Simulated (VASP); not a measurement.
# SiH2C in VASP: notebook

SiH2C is run at these levels: PBE+D3(BJ); tasks: single point.

All numbers are computed with VASP 6.6.1; they aren't measurements. Logs are shortened: lines on timing, memory, paths and dates and some standing lists are left out, and cuts for length are marked.

## Step 1: The cell of the first run

The cell holds a slab with vacuum, 4 atoms: a = 3.110 Å, b = 3.110 Å, c = 32.000 Å, α = 90.00°, β = 90.00°, γ = 120.00°.

## Step 2: Single point, PBE+D3(BJ)

The input, INCAR:

```
PREC = Accurate
ENCUT = 520
EDIFF = 1E-6
ISMEAR = 0
SIGMA = 0.1
LREAL = F
LASPH = T
NELM = 120
ALGO = Normal
ISIF = 2
LWAVE = F
LCHARG = T
LDIPOL = T
IDIPOL = 3
DIPOL = 0.5 0.5 0.497
GGA = PE
IVDW = 12
LELF = T
LVHAR = T
LVACPOTAV = T
NBANDS = 13
GGA_COMPAT = F
NELMDL = -8
```

The input, KPOINTS:

```
regular mesh
0
Gamma
  9 9 1
```

The input, POSCAR:

```
SiH2C
1.0
    3.1097591891      0.0000000000      0.0000000000
   -1.5548795945      2.6931304574      0.0000000000
    0.0000000000      0.0000000000     32.0000000000
C Si H
1 1 2
Direct
    0.3333333333      0.6666666667      0.5093263630
    0.6666666667      0.3333333333      0.4912915331
    0.3333333333      0.6666666667      0.5438942034
    0.6666666667      0.3333333333      0.4445504006
```

Potentials or basis: VASP PAW PBE potentials, release 64 (C, Si, H).

On the command line:

```bash
> cat potpaw_PBE.64/C/POTCAR potpaw_PBE.64/Si/POTCAR potpaw_PBE.64/H/POTCAR > POTCAR
> mpirun -np 1 vasp_std > vasp.out
```

OUTCAR:

```text
PREC = Accurate
   ENCUT = 520
   EDIFF = 1E-6
   ISMEAR = 0
   LREAL = F
   LASPH = T
   NELM = 120
   ISIF = 2
   GGA = PE
   IVDW = 12
   NELMDL = -8
 IVDW          = 12

 ion  position               nearest neighbor table
   1  0.333  0.667  0.509-   3 1.11   2 1.89   2 1.89   2 1.89
   2  0.667  0.333  0.491-   4 1.50   1 1.89   1 1.89   1 1.89
   3  0.333  0.667  0.544-   1 1.11
   4  0.667  0.333  0.445-   2 1.50

  LATTYP: Found a hexagonal cell.
 ALAT       =     3.1097591891
 C/A-ratio  =    10.2901858485

  Lattice vectors:

 A1 = (   3.1097591891,   0.0000000000,   0.0000000000)
 A2 = (  -1.5548795945,   2.6931304574,   0.0000000000)
 A3 = (   0.0000000000,   0.0000000000,  32.0000000000)

Analysis of symmetry for initial positions (statically):
=====================================================================
 Subroutine PRICEL returns:
 Original cell was already a primitive cell.

 Routine SETGRP: Setting up the symmetry group for a
 hexagonal supercell.

 Subroutine GETGRP returns: Found  6 space group operations
 (whereof  6 operations were pure point group operations)
 out of a pool of 24 trial point group operations.

The static configuration has the point symmetry C_3v.

Analysis of symmetry for dynamics (positions and initial velocities):
=====================================================================
 Subroutine PRICEL returns:
 Original cell was already a primitive cell.

 Routine SETGRP: Setting up the symmetry group for a
 hexagonal supercell.

 Subroutine GETGRP returns: Found  6 space group operations
 (whereof  6 operations were pure point group operations)
 out of a pool of 24 trial point group operations.

The dynamic configuration has the point symmetry C_3v.

 Subroutine INISYM returns: Found  6 space group operations
 (whereof  6 operations are pure point group operations),
 and found     1 'primitive' translations

----------------------------------------------------------------------------------------

                                     Primitive cell

  volume of cell :     267.9996

  direct lattice vectors                    reciprocal lattice vectors
     3.109759189  0.000000000  0.000000000     0.321568308  0.185657549  0.000000000
    -1.554879595  2.693130457  0.000000000     0.000000000  0.371315098  0.000000000
     0.000000000  0.000000000 32.000000000     0.000000000  0.000000000  0.031250000

  length of vectors
     3.109759189  3.109759189 32.000000000     0.371315098  0.371315098  0.031250000

  position of ions in fractional coordinates (direct lattice)
     0.333333333  0.666666667  0.509326363
     0.666666667  0.333333333  0.491291533
[... 87 lines left out ...]
     AMIX     =   0.40;   BMIX     =  1.00
     AMIX_MAG =   1.60;   BMIX_MAG =  1.00
  volume/ion in A,a.u.               =      67.00       452.14
  Fermi-wavevector in a.u.,A,eV,Ry     =   0.547054  1.033782  4.071788  0.299268
  Thomas-Fermi vector in A             =   1.577135
   LORBIT       =      0    0 simple, 1 ext, 2 COOP (PROOUT), +10 PAW based schemes
   GGA     = PE    functional components
   LHFCALC =     F    Hartree Fock is set to
   AEXX    =    0.0000 exact exchange contribution
   IVDW    =    12    specifies the selected vdW correction
   LEPSILON=     F    determine dielectric tensor
   LRPA    =     F    only Hartree local field effects (RPA)
 non-spin polarized calculation
 Gauss-broadening in eV      SIGMA  =   0.10
  energy-cutoff  :      520.00
  volume of cell :      268.00
 maximum number of plane-waves:      7243
 NGX is ok and might be reduce to    24
   NGX = 11   NGY = 11   NGZ =119

 number of electron      10.0000002 magnetization

 dipolmoment           0.000000      0.000000     -0.081799 electrons x Angstroem

 Free energy of the ion-electron system (eV)
  ---------------------------------------------------
  ext. energy  EPLUGINS =         0.00000000
  ---------------------------------------------------
  free energy    TOTEN  =       -21.93343742 eV

  energy without entropy =      -21.93343742  energy(sigma->0) =      -21.93343742

 E-fermi :  -3.8027     XC(G=0):  -1.6534

 val. band max:       -4.2364002010   @ k =   0.0000   0.0000   0.0000
 cond. band min:      -0.4908282692   @ k =   0.0000   0.0000   0.0000
 fundamental gap:      3.7455719317
 Fermi energy:        -3.8027266815

 k-point     1 :       0.0000    0.0000    0.0000
  band No.  band energies     occupation
      1     -17.6826      2.00000
      2     -11.2933      2.00000
      3      -6.6300      2.00000
      4      -4.2364      2.00000
      5      -4.2364      2.00000
      6      -0.4908      0.00000
      7       0.3463      0.00000
      8       0.9712      0.00000
      9       1.3609      0.00000
     10       1.5894      0.00000
     11       1.8438      0.00000
     12       2.1748      0.00000
     13       2.8351      0.00000
[... 162 lines left out ...]
  band No.  band energies     occupation
      1     -14.7208      2.00000
      2     -10.9433      2.00000
      3      -8.7652      2.00000
      4      -8.1741      2.00000
      5      -6.3795      2.00000
      6       1.0216      0.00000
      7       2.9888      0.00000
      8       3.0580      0.00000
      9       5.2794      0.00000
     10       5.7289      0.00000
     11       5.8971      0.00000
     12       6.9061      0.00000
     13       7.1595      0.00000

------------------------ aborting loop because EDIFF is reached ----------------------------------------

 Edisp (eV)   -0.34323

 E8    (eV) :    -0.1227

  FORCE on cell =-STRESS in cart. coord.  units (eV):
  Direction    XX          YY          ZZ          XY          YZ          ZX
  --------------------------------------------------------------------------------------
  -------------------------------------------------------------------------------------
  Total      -0.03479    -0.03479    -0.02295    -0.00000     0.00000     0.00000
  in kB      -0.20797    -0.20797    -0.13720    -0.00000     0.00000     0.00000
  external pressure =       -0.18 kB  Pullay stress =        0.00 kB

 VOLUME and BASIS-vectors are now :
 -----------------------------------------------------------------------------
  energy-cutoff  :      520.00
  volume of cell :      268.00
      direct lattice vectors                 reciprocal lattice vectors
     3.109759189  0.000000000  0.000000000     0.321568308  0.185657549  0.000000000
    -1.554879595  2.693130457  0.000000000     0.000000000  0.371315098  0.000000000
     0.000000000  0.000000000 32.000000000     0.000000000  0.000000000  0.031250000

 POSITION                                       TOTAL-FORCE (eV/Angst)
 -----------------------------------------------------------------------------------
     -0.00000      1.79542     16.29844        -0.000000      0.000000     -0.022340
      1.55488      0.89771     15.72133         0.000000     -0.000000     -0.020131
     -0.00000      1.79542     17.40461         0.000000     -0.000000      0.027364
      1.55488      0.89771     14.22561         0.000000     -0.000000      0.015107
 -----------------------------------------------------------------------------------
    total drift:                                0.000000      0.000000      0.000229

  FREE ENERGIE OF THE ION-ELECTRON SYSTEM (eV)
  ---------------------------------------------------
  free  energy   TOTEN  =       -22.2766627197 eV

  energy  without entropy=      -22.2766627197  energy(sigma->0) =      -22.27666272

 vacuum level on the upper side and lower side of the slab         0.234         2.000
```

Run time: 100 s. Hardware: 1 thread of Intel Xeon (Emerald Rapids), shared host; peak memory 0.38 GiB.

What came out:

```yaml
Free_energy: -22.2767 eV
Largest_force: 0.027 eV/Å
Band_gap_on_the_k_mesh: 3.75 eV
Dispersion_energy_per_atom: -0.086 eV
```

Forces in eV/Å, atoms in the order of the input:
```
C    0.000  0.000 -0.022
Si   0.000  0.000 -0.020
H    0.000  0.000  0.027
H    0.000  0.000  0.015
```

Levels at points of the mesh, in eV from the valence-band top:
```csv
k point,band 1,band 2,band 3,band 4,band 5,band 6,band 7,band 8,band 9,band 10
"(0.00, 0.00, 0.00)",-13.45,-7.06,-2.39,0.00,0.00,3.75,4.58,5.21,5.60,5.83
```

## Step 3: Single point, PBE+D3(BJ)

The input, INCAR:

```
SYSTEM = SiH2C
PREC = Accurate ; ENCUT = 520
EDIFF = 1E-6 ; ISMEAR = 0
SIGMA = 0.02 ; LREAL = .False.
LASPH = .True. ; NELM = 120
ALGO = Normal ; ISIF = 2
LWAVE = .False. ; LCHARG = .False.
LDIPOL = .True. ; IDIPOL = 3
DIPOL = 0.5 0.5 0.497 ; GGA = PE
IVDW = 12 ; NBANDS = 13
GGA_COMPAT = .False. ; NELMDL = -8
```

The input, KPOINTS:

```
regular mesh
0
Gamma
  9 9 1
  0 0 0
```

POSCAR is that of step 2.

Potentials or basis: VASP PAW PBE potentials, release 64 (C, Si, H).

On the command line:

```bash
> cat potpaw_PBE.64/C/POTCAR potpaw_PBE.64/Si/POTCAR potpaw_PBE.64/H/POTCAR > POTCAR
> mpirun -np 1 vasp_std > vasp.out
```

OUTCAR:

```text
SYSTEM = SiH2C
   PREC = Accurate
   ENCUT = 520
   EDIFF = 1E-6
   ISMEAR = 0
   LREAL = .False.
   LASPH = .True.
   NELM = 120
   ISIF = 2
   GGA = PE
   IVDW = 12
   NELMDL = -8
 IVDW          = 12

 ion  position               nearest neighbor table
   1  0.333  0.667  0.509-   3 1.11   2 1.89   2 1.89   2 1.89
   2  0.667  0.333  0.491-   4 1.50   1 1.89   1 1.89   1 1.89
   3  0.333  0.667  0.544-   1 1.11
   4  0.667  0.333  0.445-   2 1.50

  LATTYP: Found a hexagonal cell.
 ALAT       =     3.1097591891
 C/A-ratio  =    10.2901858485

  Lattice vectors:

 A1 = (   3.1097591891,   0.0000000000,   0.0000000000)
 A2 = (  -1.5548795945,   2.6931304574,   0.0000000000)
 A3 = (   0.0000000000,   0.0000000000,  32.0000000000)

Analysis of symmetry for initial positions (statically):
=====================================================================
 Subroutine PRICEL returns:
 Original cell was already a primitive cell.

 Routine SETGRP: Setting up the symmetry group for a
 hexagonal supercell.

 Subroutine GETGRP returns: Found  6 space group operations
 (whereof  6 operations were pure point group operations)
 out of a pool of 24 trial point group operations.

The static configuration has the point symmetry C_3v.

Analysis of symmetry for dynamics (positions and initial velocities):
=====================================================================
 Subroutine PRICEL returns:
 Original cell was already a primitive cell.

 Routine SETGRP: Setting up the symmetry group for a
 hexagonal supercell.

 Subroutine GETGRP returns: Found  6 space group operations
 (whereof  6 operations were pure point group operations)
 out of a pool of 24 trial point group operations.

The dynamic configuration has the point symmetry C_3v.

 Subroutine INISYM returns: Found  6 space group operations
 (whereof  6 operations are pure point group operations),
 and found     1 'primitive' translations

----------------------------------------------------------------------------------------

                                     Primitive cell

  volume of cell :     267.9996

  direct lattice vectors                    reciprocal lattice vectors
     3.109759189  0.000000000  0.000000000     0.321568308  0.185657549  0.000000000
    -1.554879595  2.693130457  0.000000000     0.000000000  0.371315098  0.000000000
     0.000000000  0.000000000 32.000000000     0.000000000  0.000000000  0.031250000

  length of vectors
     3.109759189  3.109759189 32.000000000     0.371315098  0.371315098  0.031250000

  position of ions in fractional coordinates (direct lattice)
     0.333333333  0.666666667  0.509326363
     0.666666667  0.333333333  0.491291533
     0.333333333  0.666666667  0.543894203
     0.666666667  0.333333333  0.444550401

  ion indices of the primitive-cell ions
   primitive index   ion index
                 1           1
                 2           2
                 3           3
                 4           4

----------------------------------------------------------------------------------------

 KPOINTS: regular mesh

Automatic generation of k-mesh.
 Grid dimensions read from file:
 generate k-points for:    9    9    1

 Generating k-lattice:

[... 38 lines left out ...]
 SYSTEM =  SiH2C
   PREC   = accura    normal or accurate (medium, high low for compatibility)
   ISTART =      0    job   : 0-new  1-cont  2-samecut
   ICHARG =      2    charge: 1-file 2-atom 10-const
   ISPIN  =      1    spin polarized calculation?
   LNONCOLLINEAR =      F non collinear calculations
   LSORBIT =      F    spin-orbit coupling
   LASPH  =      T    aspherical Exc in radial PAW
   ENCUT  =  520.0 eV  38.22 Ry    6.18 a.u.   5.78  5.78 59.50*2*pi/ulx,y,z
   NELM   =    120;   NELMIN=  2; NELMDL= -8     # of ELM steps
   EDIFF  = 0.1E-05   stopping-criterion for ELM
   LREAL  =      F    real-space projection
   EDIFFG = 0.1E-04   stopping-criterion for IOM
   NSW    =      0    number of steps for IOM
   IBRION =     -1    ionic relax: 0-MD 1-quasi-New 2-CG
   NFREE  =      0    steps in history (QN), initial steepest desc. (CG)
   ISIF   =      2    stress and relaxation
   ISYM   =      2    0-nonsym 1-usesym 2-fastsym
   POTIM  = 0.5000    time-step for ionic-motion
   TEBEG  =    0.0;   TEEND  =   0.0 temperature during run
   PSTRESS=    0.0 pullay stress
   NELECT =      10.0000    total number of electrons
   NUPDOWN=      -1.0000    fix difference up-down
   EMIN   =  10.00;   EMAX   =-10.00  energy-range for DOS
   EFERMI =   0.00;   METHOD = LEGACY
   ISMEAR =     0;   SIGMA  =   0.02  broadening in eV -4-tet -1-fermi 0-gaus
   EFERMI_NEDOS =   21; number of points for ismear=-14 and -15
   IALGO  =     38    algorithm
   IMIX   =      4    mixing-type and parameters
     AMIX     =   0.40;   BMIX     =  1.00
     AMIX_MAG =   1.60;   BMIX_MAG =  1.00
  volume/ion in A,a.u.               =      67.00       452.14
  Fermi-wavevector in a.u.,A,eV,Ry     =   0.547054  1.033782  4.071788  0.299268
  Thomas-Fermi vector in A             =   1.577135
   LORBIT       =      0    0 simple, 1 ext, 2 COOP (PROOUT), +10 PAW based schemes
   GGA     = PE    functional components
   LHFCALC =     F    Hartree Fock is set to
   AEXX    =    0.0000 exact exchange contribution
   IVDW    =    12    specifies the selected vdW correction
   LEPSILON=     F    determine dielectric tensor
   LRPA    =     F    only Hartree local field effects (RPA)
 non-spin polarized calculation
 Gauss-broadening in eV      SIGMA  =   0.02
  energy-cutoff  :      520.00
  volume of cell :      268.00
 maximum number of plane-waves:      7243
 NGX is ok and might be reduce to    24
   NGX = 11   NGY = 11   NGZ =119

 number of electron      10.0000002 magnetization

 dipolmoment           0.000000      0.000000     -0.081799 electrons x Angstroem

 Free energy of the ion-electron system (eV)
  ---------------------------------------------------
  ext. energy  EPLUGINS =         0.00000000
  ---------------------------------------------------
  free energy    TOTEN  =       -21.93343742 eV

  energy without entropy =      -21.93343742  energy(sigma->0) =      -21.93343742

 E-fermi :  -4.1457     XC(G=0):  -1.6534

 val. band max:       -4.2364002005   @ k =   0.0000   0.0000   0.0000
 cond. band min:      -0.4908282677   @ k =   0.0000   0.0000   0.0000
 fundamental gap:      3.7455719328
 Fermi energy:        -4.1457293935

 k-point     1 :       0.0000    0.0000    0.0000
  band No.  band energies     occupation
      1     -17.6826      2.00000
      2     -11.2933      2.00000
      3      -6.6300      2.00000
      4      -4.2364      2.00000
      5      -4.2364      2.00000
      6      -0.4908      0.00000
      7       0.3463      0.00000
      8       0.9712      0.00000
      9       1.3609      0.00000
     10       1.5894      0.00000
     11       1.8438      0.00000
     12       2.1748      0.00000
     13       2.8351      0.00000
[... 162 lines left out ...]
  band No.  band energies     occupation
      1     -14.7208      2.00000
      2     -10.9433      2.00000
      3      -8.7652      2.00000
      4      -8.1741      2.00000
      5      -6.3795      2.00000
      6       1.0216      0.00000
      7       2.9888      0.00000
      8       3.0580      0.00000
      9       5.2794      0.00000
     10       5.7289      0.00000
     11       5.8971      0.00000
     12       6.9061      0.00000
     13       7.1595      0.00000

------------------------ aborting loop because EDIFF is reached ----------------------------------------

 vacuum level on the upper side and lower side of the slab       (xc-potential included)        -0.876         0.861

 Edisp (eV)   -0.34323

 E8    (eV) :    -0.1227

  FORCE on cell =-STRESS in cart. coord.  units (eV):
  Direction    XX          YY          ZZ          XY          YZ          ZX
  --------------------------------------------------------------------------------------
  -------------------------------------------------------------------------------------
  Total      -0.03479    -0.03479    -0.02295    -0.00000    -0.00000     0.00000
  in kB      -0.20797    -0.20797    -0.13720    -0.00000    -0.00000     0.00000
  external pressure =       -0.18 kB  Pullay stress =        0.00 kB

 VOLUME and BASIS-vectors are now :
 -----------------------------------------------------------------------------
  energy-cutoff  :      520.00
  volume of cell :      268.00
      direct lattice vectors                 reciprocal lattice vectors
     3.109759189  0.000000000  0.000000000     0.321568308  0.185657549  0.000000000
    -1.554879595  2.693130457  0.000000000     0.000000000  0.371315098  0.000000000
     0.000000000  0.000000000 32.000000000     0.000000000  0.000000000  0.031250000

 POSITION                                       TOTAL-FORCE (eV/Angst)
 -----------------------------------------------------------------------------------
     -0.00000      1.79542     16.29844         0.000000     -0.000000     -0.022340
      1.55488      0.89771     15.72133         0.000000      0.000000     -0.020131
     -0.00000      1.79542     17.40461        -0.000000      0.000000      0.027364
      1.55488      0.89771     14.22561        -0.000000      0.000000      0.015107
 -----------------------------------------------------------------------------------
    total drift:                                0.000000      0.000000      0.000229

  FREE ENERGIE OF THE ION-ELECTRON SYSTEM (eV)
  ---------------------------------------------------
  free  energy   TOTEN  =       -22.2766627198 eV

  energy  without entropy=      -22.2766627198  energy(sigma->0) =      -22.27666272

 vacuum level on the upper side and lower side of the slab         0.227         1.993
```

OSZICAR:

```text
N       E                     dE             d eps       ncg     rms          rms(c)
DAV:   1     0.633887867219E+02    0.63389E+02   -0.30695E+03   312   0.501E+02
DAV:   2    -0.149000962560E+02   -0.78289E+02   -0.64571E+02   506   0.103E+02
DAV:   3    -0.243015159607E+02   -0.94014E+01   -0.93390E+01   430   0.452E+01
[... 17 lines left out ...]
DAV:  21    -0.219333851953E+02   -0.39900E-04   -0.25351E-06   450   0.771E-03    0.123E-03
DAV:  22    -0.219334204599E+02   -0.35265E-04   -0.17593E-06   362   0.441E-03    0.638E-04
DAV:  23    -0.219334314947E+02   -0.11035E-04   -0.31783E-07   415   0.172E-03    0.285E-04
DAV:  24    -0.219334367805E+02   -0.52857E-05   -0.13355E-07   337   0.120E-03    0.230E-04
DAV:  25    -0.219334374161E+02   -0.63563E-06   -0.44248E-09   455   0.330E-04
   1 F= -.22276663E+02 E0= -.22276663E+02  d E =-.330301E-12
```

stdout:

```text
POSCAR found type information on POSCAR C SiH
 POSCAR found :  3 types and       4 ions
 scaLAPACK will be used
 LDA part: xc-table for (Slater+PW92), standard interpolation
 POSCAR, INCAR and KPOINTS ok, starting setup
 FFT: planning ... GRIDC
 FFT: planning ... GRID_SOFT
 FFT: planning ... GRID
 WAVECAR not read
 entering main loop
```

It took 80 s on 1 thread of Intel Xeon 8481C, shared host; peak memory 0.38 GiB.

Results:

- Free energy: -22.2767 eV
- Largest force: 0.027 eV/Å
- Band gap on the k mesh: 3.75 eV
- Dispersion energy per atom: -0.086 eV

Forces in eV/Å, atoms in the order of the input:
```
C    0.000  0.000 -0.022
Si   0.000  0.000 -0.020
H    0.000  0.000  0.027
H    0.000  0.000  0.015
```

Levels at points of the mesh, in eV from the valence-band top:
```tsv
k point	band 3	band 4	band 5	band 6	band 7	band 8
(0.00, 0.00, 0.00)	-2.39	0.00	0.00	3.75	4.58	5.21
```

[end of part 1 of 2]
